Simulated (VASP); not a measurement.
Wanted: the native input for a VASP 6.6.1 run.

| Property | Result |
| --- | --- |
| Task | single point |
| Functional | PBE |
| Potentials or basis | VASP PAW PBE potentials, release 64 (Zr_sv, Nb_sv, Se) |
| Cutoff | 520 eV |
| k mesh | 4 × 4 × 4 |
| Occupations | gaussian, width 0.1 eV |
| Spin | collinear spin |
| Starting moments | [0.85, 0.07, -0.03, -0.03, -0.03] μB |
| Dipole correction | no |
| Further INCAR settings | ALGO = Normal; EDIFF = 1e-07; NBANDS = 34 |

The structure of ZrNbSe3 lies in POSCAR:

```
ZrNbSe3
1.0
    4.6842491800      0.0000000000      0.0000000000
    0.0000000000      4.6842491800      0.0000000000
    0.0000000000      0.0000000000      4.6842491800
Zr Nb Se
1 1 3
Direct
    0.5000000000      0.5000000000      0.5000000000
    0.0000000000      0.0000000000      0.0000000000
    0.5000000000      0.0000000000      0.0000000000
    0.0000000000      0.0000000000      0.5000000000
    0.0000000000      0.5000000000      0.0000000000
```

The cell was generated, and may not be a known phase.

These files were run (other wordings do the same):

INCAR

```
PREC = Accurate
ENCUT = 520
EDIFF = 1E-7
ISMEAR = 0
SIGMA = 0.1
LREAL = F
LASPH = T
NELM = 150
ALGO = Normal
ISIF = 2
LWAVE = F
LCHARG = F
ISPIN = 2
MAGMOM = 0.85 0.07 -0.03 -0.03 -0.03
LORBIT = 11
LMAXMIX = 4
GGA = PE
NBANDS = 34
```

KPOINTS

```
regular mesh
0
Gamma
  4 4 4
```

Potentials or basis: VASP PAW PBE potentials, release 64 (Zr_sv, Nb_sv, Se).

Run with:

```bash
$ cat potpaw_PBE.64/Zr_sv/POTCAR potpaw_PBE.64/Nb_sv/POTCAR potpaw_PBE.64/Se/POTCAR > POTCAR
$ mpirun -np 1 vasp_std > vasp.out
```

Results of the run:

```yaml
Pressure: 21.9 GPa
Band_gap_on_the_k_mesh: zero (filled and empty bands overlap)
Net_moment: 1.01 μB per cell
Site_moments: Zr +0.69; Nb +0.09; Se -0.03 μB
Valence_electrons_inside_the_program's_atomic_spheres: Zr 9.56; Nb 11.04; Se 4.02
```

Caveat: the cell stands under pressure.

Wall time 58 s on 1 thread of Intel(R) Xeon(R) 6975P-C (Granite Rapids), with other jobs on the host, peak memory 0.26 GiB.
